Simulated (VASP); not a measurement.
# Cd3Se (Fmmm) in VASP: single point with PBEsol

Aim: the single point of Cd3Se with PBEsol.

Everything below comes from runs of VASP 6.6.1. Logs are shortened: lines on timing, memory, paths and dates and some standing lists are left out, and cuts for length are marked.

### 1 The cell of the first run

It takes space group Fmmm (No. 69, orthorhombic). Conventional cell: a = 5.657 Å, b = 5.888 Å, c = 12.174 Å, α = 90.00°, β = 90.00°, γ = 90.00°. Within 3.7 Å of Cd (site symmetry mmm) lie 4 Se at 2.83 to 2.94 Å and 8 Cd at 3.66 Å. Within 3.7 Å of Cd (site symmetry 222) lie 8 Cd at 2.83 to 3.66 Å and 4 Se at 3.66 Å. Se (site symmetry mmm) has 12 Cd at 2.83 to 3.66 Å within 3.7 Å.

### 2 Single point, PBEsol

INCAR

```
PREC = Accurate ; ENCUT = 500
EDIFF = 1E-6 ; ISMEAR = -1
SIGMA = 0.05 ; LREAL = False
LASPH = True ; NELM = 120
ALGO = Normal ; ISIF = 2
LWAVE = False ; LCHARG = False
GGA = PS ; NBANDS = 29
GGA_COMPAT = False
```

KPOINTS

```
Automatic mesh
0
Gamma
  8 8 8
```

POSCAR

```
Cd3Se
1.0
   -2.0001339400      2.0001339400      6.0870800000
    2.0001339400     -2.0001339400      6.0870800000
    2.0817720600      2.0817720600     -6.0870800000
Cd Se
3 1
Direct
    0.5000000000      0.5000000000      0.0000000000
    0.2500000000      0.7500000000      0.5000000000
    0.7500000000      0.2500000000      0.5000000000
    0.0000000000      0.0000000000      0.0000000000
```

Potentials or basis: VASP PAW PBE potentials, release 64 (Cd, Se).

Started as:

```sh
> cat potpaw_PBE.64/Cd/POTCAR potpaw_PBE.64/Se/POTCAR > POTCAR
> mpirun -np 1 vasp_std > vasp.out
```

OUTCAR:

```text
PREC = Accurate
   ENCUT = 500
   EDIFF = 1E-6
   ISMEAR = -1
   LREAL = False
   LASPH = True
   NELM = 120
   ISIF = 2
   GGA = PS

 ion  position               nearest neighbor table
   1  0.500  0.500  0.000-   4 2.83   4 2.83   4 2.94   4 2.94   3 3.66   2 3.66   3 3.66   3 3.66
                             2 3.66   2 3.66   3 3.66   2 3.66
   2  0.250  0.750  0.500-   3 2.83   3 2.83   3 2.94   3 2.94   1 3.66   1 3.66   1 3.66   1 3.66

   3  0.750  0.250  0.500-   2 2.83   2 2.83   2 2.94   2 2.94   1 3.66   1 3.66   1 3.66   1 3.66

   4  0.000  0.000  0.000-   1 2.83   1 2.83   1 2.94   1 2.94

  LATTYP: Found a face centered orthorhombic cell.
 ALAT       =     5.6572330890
 B/A-ratio  =     1.0408163265
 C/A-ratio  =     2.1519636558

  Lattice vectors:

 A1 = (   2.0817720600,   2.0817720600,  -6.0870800000)
 A2 = (  -2.0001339400,   2.0001339400,  -6.0870800000)
 A3 = (   0.0816381200,   4.0819060000,   0.0000000000)

Analysis of symmetry for initial positions (statically):
=====================================================================
 Subroutine PRICEL returns:
 Original cell was already a primitive cell.

 Routine SETGRP: Setting up the symmetry group for a
 face centered orthorhombic supercell.

 Subroutine GETGRP returns: Found  8 space group operations
 (whereof  8 operations were pure point group operations)
 out of a pool of  8 trial point group operations.

The static configuration has the point symmetry D_2h.

Analysis of symmetry for dynamics (positions and initial velocities):
=====================================================================
 Subroutine PRICEL returns:
 Original cell was already a primitive cell.

 Routine SETGRP: Setting up the symmetry group for a
 face centered orthorhombic supercell.

 Subroutine GETGRP returns: Found  8 space group operations
 (whereof  8 operations were pure point group operations)
 out of a pool of  8 trial point group operations.

The dynamic configuration has the point symmetry D_2h.

 Subroutine INISYM returns: Found  8 space group operations
 (whereof  8 operations are pure point group operations),
 and found     1 'primitive' translations

----------------------------------------------------------------------------------------

                                     Primitive cell

  volume of cell :     101.3821

  direct lattice vectors                    reciprocal lattice vectors
    -2.000133940  2.000133940  6.087080000    -0.004901633  0.245081626  0.082141191
     2.000133940 -2.000133940  6.087080000     0.245081626 -0.004901633  0.082141191
     2.081772060  2.081772060 -6.087080000     0.240179994  0.240179994  0.000000000

  length of vectors
     6.712198930  6.712198930  6.761663460     0.258526990  0.258526990  0.339665804

  position of ions in fractional coordinates (direct lattice)
     0.500000000  0.500000000  0.000000000
     0.250000000  0.750000000  0.500000000
     0.750000000  0.250000000  0.500000000
     0.000000000  0.000000000  0.000000000

  ion indices of the primitive-cell ions
   primitive index   ion index
                 1           1
                 2           2
                 3           3
                 4           4

----------------------------------------------------------------------------------------

 KPOINTS: Automatic mesh

Automatic generation of k-mesh.
 Grid dimensions read from file:
 generate k-points for:    8    8    8

 Generating k-lattice:

  Cartesian coordinates                     Fractional coordinates (reciprocal lattice)
    -0.000612704  0.030635203  0.010267649     0.125000000 -0.000000000  0.000000000
     0.030635203 -0.000612704  0.010267649    -0.000000000  0.125000000  0.000000000
     0.030022499  0.030022499  0.000000000     0.000000000  0.000000000  0.125000000

  Length of vectors
     0.032315874  0.032315874  0.042458226

  Shift w.r.t. Gamma in fractional coordinates (k-lattice)
     0.000000000  0.000000000  0.000000000

 Subroutine IBZKPT returns following result:
 ===========================================

 Found     95 irreducible k-points:

 Following reciprocal coordinates:
            Coordinates               Weight
  0.000000  0.000000  0.000000      1.000000
  0.125000  0.000000  0.000000      8.000000
  0.250000  0.000000  0.000000      8.000000
  0.375000  0.000000 -0.000000      8.000000
  0.500000  0.000000  0.000000      4.000000
  0.125000  0.125000  0.000000      4.000000
[... 16 lines left out ...]
  0.125000  0.000000  0.125000      8.000000
  0.250000  0.000000  0.125000      8.000000
 [... further k-points ...]
   k-points           NKPTS =     95   k-points in BZ     NKDIM =     95   number of bands    NBANDS=     29
   number of dos      NEDOS =    301   number of ions     NIONS =      4
   total plane-waves  NPLWV = 125000
   dimension x,y,z NGX =    50 NGY =   50 NGZ =   50
   dimension x,y,z NGXF=   100 NGYF=  100 NGZF=  100
   ions per type =               3   1
   NGX,Y,Z   is equivalent  to a cutoff of  12.38, 12.38, 12.29 a.u.
   NGXF,Y,Z  is equivalent  to a cutoff of  24.77, 24.77, 24.59 a.u.
 SYSTEM =  unknown system
   PREC   = accura    normal or accurate (medium, high low for compatibility)
   ISTART =      0    job   : 0-new  1-cont  2-samecut
   ICHARG =      2    charge: 1-file 2-atom 10-const
   ISPIN  =      1    spin polarized calculation?
   LNONCOLLINEAR =      F non collinear calculations
   LSORBIT =      F    spin-orbit coupling
   LASPH  =      T    aspherical Exc in radial PAW
   ENCUT  =  500.0 eV  36.75 Ry    6.06 a.u.  12.24 12.24 12.33*2*pi/ulx,y,z
   NELM   =    120;   NELMIN=  2; NELMDL= -5     # of ELM steps
   EDIFF  = 0.1E-05   stopping-criterion for ELM
   LREAL  =      F    real-space projection
   EDIFFG = 0.1E-04   stopping-criterion for IOM
   NSW    =      0    number of steps for IOM
   IBRION =     -1    ionic relax: 0-MD 1-quasi-New 2-CG
   NFREE  =      0    steps in history (QN), initial steepest desc. (CG)
   ISIF   =      2    stress and relaxation
   ISYM   =      2    0-nonsym 1-usesym 2-fastsym
   POTIM  = 0.5000    time-step for ionic-motion
   TEBEG  =    0.0;   TEEND  =   0.0 temperature during run
   PSTRESS=    0.0 pullay stress
   NELECT =      42.0000    total number of electrons
   NUPDOWN=      -1.0000    fix difference up-down
   EMIN   =  10.00;   EMAX   =-10.00  energy-range for DOS
   EFERMI =   0.00;   METHOD = LEGACY
   ISMEAR =    -1;   SIGMA  =   0.05  broadening in eV -4-tet -1-fermi 0-gaus
   EFERMI_NEDOS =   21; number of points for ismear=-14 and -15
   IALGO  =     38    algorithm
   IMIX   =      4    mixing-type and parameters
     AMIX     =   0.40;   BMIX     =  1.00
     AMIX_MAG =   1.60;   BMIX_MAG =  1.00
  volume/ion in A,a.u.               =      25.35       171.04
  Fermi-wavevector in a.u.,A,eV,Ry     =   1.220406  2.306232 20.264377  1.489390
  Thomas-Fermi vector in A             =   2.355624
   LORBIT       =      0    0 simple, 1 ext, 2 COOP (PROOUT), +10 PAW based schemes
   GGA     = PS    functional components
   LHFCALC =     F    Hartree Fock is set to
   AEXX    =    0.0000 exact exchange contribution
   IVDW    =     0    specifies the selected vdW correction
   LEPSILON=     F    determine dielectric tensor
   LRPA    =     F    only Hartree local field effects (RPA)
 non-spin polarized calculation
  energy-cutoff  :      500.00
  volume of cell :      101.38
 maximum number of plane-waves:      2607
 NGX is ok and might be reduce to    50

 number of electron      41.9999996 magnetization

 Free energy of the ion-electron system (eV)
  ---------------------------------------------------
  ext. energy  EPLUGINS =         0.00000000
  ---------------------------------------------------
  free energy    TOTEN  =        -7.41784901 eV

  energy without entropy =       -7.40688291  energy(sigma->0) =       -7.41236596

 E-fermi :   1.9728     XC(G=0): -10.1325

 val. band max:        1.9686674340   @ k =   0.1250   0.1250   0.2500
 cond. band min:       1.9815429443   @ k =   0.5000   0.5000   0.0000
 fundamental gap:      0.0128755103
 Fermi energy:         1.9727811858

 k-point     1 :       0.0000    0.0000    0.0000
  band No.  band energies     occupation
      1     -11.0528      2.00000
      2      -7.5529      2.00000
      3      -7.2726      2.00000
      4      -7.1053      2.00000
      5      -6.7844      2.00000
      6      -6.6699      2.00000
[... 21 lines left out ...]
     28       9.7590      0.00000
     29      10.7238      0.00000

 k-point     2 :       0.1250    0.0000    0.0000
  band No.  band energies     occupation
      1     -10.9908      2.00000
      2      -7.4917      2.00000
      3      -7.2161      2.00000
      4      -7.0489      2.00000
      5      -6.7732      2.00000
      6      -6.6767      2.00000
[... 21 lines left out ...]
     28       9.5726      0.00000
     29      10.0576      0.00000

 k-point     3 :       0.2500    0.0000    0.0000
  band No.  band energies     occupation
      1     -10.8312      2.00000
      2      -7.3128      2.00000
      3      -7.0575      2.00000
      4      -6.9046      2.00000
      5      -6.7478      2.00000
      6      -6.7048      2.00000
[... 21 lines left out ...]
     28       9.3517      0.00000
     29       9.8839      0.00000

 k-point     4 :       0.3750    0.0000   -0.0000
  band No.  band energies     occupation
      1     -10.6538      2.00000
      2      -7.0315      2.00000
      3      -6.8436      2.00000
      4      -6.7870      2.00000
      5      -6.7700      2.00000
      6      -6.6941      2.00000
[... 597 lines left out ...]
     28       9.8986      0.00000
     29      11.1619      0.00000

 k-point    23 :       0.1250    0.0000    0.1250
  band No.  band energies     occupation
      1     -10.8184      2.00000
      2      -7.3971      2.00000
      3      -7.0262      2.00000
      4      -6.8261      2.00000
      5      -6.8051      2.00000
      6      -6.6704      2.00000
[... 21 lines left out ...]
     28       9.7545      0.00000
     29      10.1696      0.00000

 k-point    24 :       0.2500    0.0000    0.1250
  band No.  band energies     occupation
      1     -10.6618      2.00000
      2      -7.1854      2.00000
      3      -6.8251      2.00000
      4      -6.7907      2.00000
      5      -6.7428      2.00000
      6      -6.6638      2.00000
[... 21 lines left out ...]
     28       9.3489      0.00000
     29       9.6985      0.00000

 [... further k-points ...]

------------------------ aborting loop because EDIFF is reached ----------------------------------------

  FORCE on cell =-STRESS in cart. coord.  units (eV):
  Direction    XX          YY          ZZ          XY          YZ          ZX
  --------------------------------------------------------------------------------------
  -------------------------------------------------------------------------------------
  Total       -2.5909652     -2.5909652     -1.1339860     -0.2953961     -0.0000000     -0.0000000
  in kB      -40.9459452    -40.9459452    -17.9207850     -4.6682501     -0.0000000     -0.0000000
  external PRESSURE =     -33.2708918 kB  Pullay stress =       0.0000000 kB

 VOLUME and BASIS-vectors are now :
 -----------------------------------------------------------------------------
  energy-cutoff  :      500.00
  volume of cell :      101.38
      direct lattice vectors                 reciprocal lattice vectors
    -2.000133940  2.000133940  6.087080000    -0.004901633  0.245081626  0.082141191
     2.000133940 -2.000133940  6.087080000     0.245081626 -0.004901633  0.082141191
     2.081772060  2.081772060 -6.087080000     0.240179994  0.240179994  0.000000000

 POSITION                                       TOTAL-FORCE (eV/Angst)
 -----------------------------------------------------------------------------------
      0.00000      0.00000      6.08708        -0.000000     -0.000000     -0.000000
      2.04095      0.04082      3.04354         0.000000      0.000000      0.000000
      0.04082      2.04095      3.04354         0.000000     -0.000000     -0.000000
      0.00000      0.00000      0.00000        -0.000000     -0.000000     -0.000000
 -----------------------------------------------------------------------------------
    total drift:                               -0.000000      0.000000      0.000000

  FREE ENERGIE OF THE ION-ELECTRON SYSTEM (eV)
  ---------------------------------------------------
  free  energy   TOTEN  =        -7.4178490091 eV

  energy  without entropy=       -7.4068829134  energy(sigma->0) =       -7.41236596
```

Wall time 7.2 min (1 thread of Intel Xeon 8481C, shared host); peak memory 0.49 GiB.

What came out:

| Item | Value |
| --- | --- |
| Free energy | -7.4178 eV |
| Pressure | -3.3 GPa |
| Band gap on the k mesh | zero (bands 21 and 22 overlap by 1.74 eV) |

Caveat: the cell stands under tension; the PAW data sets were made with another functional, which shifts forces and pressure a little.
